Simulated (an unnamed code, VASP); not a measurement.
**Ca: VASP beside the unnamed code**

```
Ca
1.0
    -2.24000    2.24000    2.21760
     2.24000   -2.24000    2.21760
     2.24000    2.24000   -2.21760
Ca
1
Cartesian
  0.0000 0.0000 0.0000
```

Change from the starting cell: strain -0.0100 x Voigt [0, 0, 1, 0, 0, 0], atoms carried along.

Alike in both runs: task single point; functional r2SCAN; k mesh 16 × 16 × 16; occupations gaussian, width 0.15 eV; no spin polarisation.

|  | VASP | unnamed code |
| --- | --- | --- |
| version | VASP 6.6.1 | unnamed code |
| potentials or method | VASP PAW PBE potentials, release 64 (Ca_sv) | scalar-relativistic, plane waves, PAW |
| plane-wave cutoff (eV) | 520 | 500 |
| valence electrons in the cell | 10 | 10 |

```tsv
	VASP	unnamed code	unnamed code less VASP
gap on the k mesh at the Fermi level (eV)	none	none	-
pressure (GPa)	-0.4	-0.5	-0.05
```

VASP's potentials were made for PBE, not for r2SCAN. A gap of «none» marks a metal or a gap that the smearing closes.

Time and hardware:

- unnamed code: 18 s of wall time on 1 thread of an Arm Neoverse V1, started by `dft run input.yaml --threads 1 --pin off --max-ram 2560MiB --backend cpu --events-out ev --progress --plain --runs-dir out`.

Each time is that of a single run on a host shared with other jobs, which can slow it. A time includes anything else that the run computed. The unnamed code was a development build.
